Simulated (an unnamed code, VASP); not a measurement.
# One calculation of BaTiO3, two programs

POSCAR

```
BaTiO3
1.0
    2.7822549300      1.6063356300      2.2839733800
   -2.7822549300      1.6063356300      2.2839733800
    0.0000000000     -3.2126712700      2.2839733800
Ba Ti O
1 1 3
Direct
   -0.0031781200     -0.0031781200     -0.0031781200
    0.4833838600      0.4833838600      0.4833838600
    0.5098193700      0.5098193700      0.0193555100
    0.0193555100      0.5098193700      0.5098193700
    0.5098193700      0.0193555100      0.5098193700
```

INCAR.step1

```
ALGO = Normal
EDIFF = 1E-4
ENCUT = 520
GGA = PE
ISMEAR = -1
KPAR = 4
LASPH = T
LCHARG = F
LREAL = F
LWAVE = T
NELM = 60
PREC = Accurate
SIGMA = 0.02
```

The input INCAR.step2:

```
ALGO = Normal
EDIFF = 1E-6
EDIFFG = -0.01
ENCUT = 520
IBRION = 2
ISIF = 2
ISMEAR = -1
ISTART = 1
KPAR = 4
LASPH = T
LCHARG = F
LMIXTAU = T
LREAL = F
LWAVE = F
METAGGA = R2SCAN
NELM = 60
NSW = 50
PREC = Accurate
SIGMA = 0.02
```

Contents of KPOINTS:

```
k-points
0
Gamma
  8 8 8
```

Input for the unnamed code:

```yaml
crystal:
  lattice:
    - [2.78225494, 1.60633564, 2.28397341]
    - [-2.78225494, 1.60633564, 2.28397341]
    - [0.0, -3.21267127, 2.28397341]
  atoms:
    - { symbol: Ba, position: [-0.00317811, -0.00317811, -0.00317811] }
    - { symbol: Ti, position: [0.48338386, 0.48338386, 0.48338386] }
    - { symbol: O, position: [0.50981937, 0.50981937, 0.01935551] }
    - { symbol: O, position: [0.01935551, 0.50981937, 0.50981937] }
    - { symbol: O, position: [0.50981937, 0.01935551, 0.50981937] }
  symmetry: { tolerance: 0.0003 }
hamiltonian:
  xc: r2scan
  pseudopotentials: { kind: paw, paw: { folder: soft_1 } }
basis:
  ecutwfc: 500
magnetization:
  spin_polarized: false
scf:
  occupations: { method: fermi_dirac, width: 0.02 }
kpoints:
  mp_grid: { grid: [8, 8, 8], shift: [0, 0, 0] }
  band_path:
    path:
      - [0.0, 0.0, 0.0]
      - [0.5, 0.5, 0.5]
      - [0.50357237, 0.49642763, 0.5]
      - [0.5, -0.49642763, 0.49642763]
      - [0.5, 0.0, 0.0]
      - [0.0, 0.0, 0.0]
      - [0.49821382, -0.49821382, 0.0]
      - [0.50178618, 0.0, 0.49821382]
      - [0.5, 0.0, 0.5]
      - [0.0, 0.0, 0.0]
    npoints: 7
output:
  forces: true
  stress: true
  eigenvalues: true
  write_potential: true
  elf: true
  volumetric_format: npy
  dos: { e_range: [-12, 8], de: 0.05 }
relax:
  max_steps: 30
```

Alike in both runs: task relaxation of the atoms; functional r2SCAN; k mesh 8 × 8 × 8; occupations fermi-dirac, width 0.02 eV; no spin polarisation.

```csv
,VASP,unnamed code
version,VASP 6.6.1,unnamed code
potentials or method,"VASP PAW PBE potentials, release 64 (Ba_sv, Ti_sv, O)",PAW plane waves
plane-wave cutoff (eV),520,500
valence electrons in the cell,40,40
```

The unnamed code gave:

- gap on the k mesh at the Fermi level, each at its own relaxed structure (eV): 2.48

Q: Which values does VASP return?

A: gap on the k mesh at the Fermi level, each at its own relaxed structure (eV): 2.30.

VASP's potentials were made for PBE, not for r2SCAN. The unnamed code's warnings: stress scf threshold loose.

Neither program's run includes spin-orbit coupling.

Cost of the runs:

|  | unnamed code | VASP |
| --- | --- | --- |
| wall time | 54 s | not given |
| run on | 2 threads | 4 cores (one MPI rank each) |
| processor | Intel Xeon Platinum 8488C (Sapphire Rapids) | virtual AMD Turin |
| launch command | `dft run input.yaml --threads 2 --pin off --max-ram 5632MiB --backend cpu --events-out ev --progress --plain --runs-dir out` | `mpirun -np 4 vasp_std > vasp.out` |

Each time is that of a single run on a host shared with other jobs, which can slow it. The unnamed code's time covers its whole relaxation, of 6 steps. The unnamed code was a development build.
